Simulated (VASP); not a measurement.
Crystal: VN2.

```
CELL_PARAMETERS angstrom
-2.15075 2.15075 2.49135
2.15075 -2.15075 2.49135
2.15075 2.15075 -2.49135
ATOMIC_POSITIONS crystal
V 0.25000 0.25000 0.00000
V 0.75000 0.75000 0.00000
N 0.11510 0.61510 0.73020
N 0.61510 0.88490 0.50000
N 0.88490 0.38490 0.26980
N 0.38490 0.11510 0.50000
```

Base run:

- Program: VASP 6.6.1
- Functional: PBE
- Potentials or basis: VASP PAW PBE potentials, release 64 (V_sv, N)
- Cutoff: 600 eV
- k mesh: 6 × 6 × 6
- Occupations: gaussian, width 0.01 eV
- Spin: no spin polarisation

Its results: band gap on the k mesh zero (bands 23 and 24 overlap by 0.24 eV); pressure -0.6 GPa; largest force 0.407 eV/Å.

Question: The run is repeated on the same cell with these changes: occupations from gaussian, width 0.01 eV to gaussian, width 0.4 eV. What comes out?

Answer: Band gap on the k mesh zero (bands 23 and 24 overlap by 0.23 eV); pressure 0.0 GPa; largest force 0.369 eV/Å.

Caveats: the run has no spin polarisation; so wide a smearing shifts energies and pressures (at least some runs).

Time and hardware: two timed runs behind this (PBE single point; inputs of 6 atoms) took 49 s of wall time each, on one MPI rank of Intel Xeon 8481C. Launch command: `mpirun -np 1 vasp_std > vasp.out`. The hosts were shared, so the times are rough.
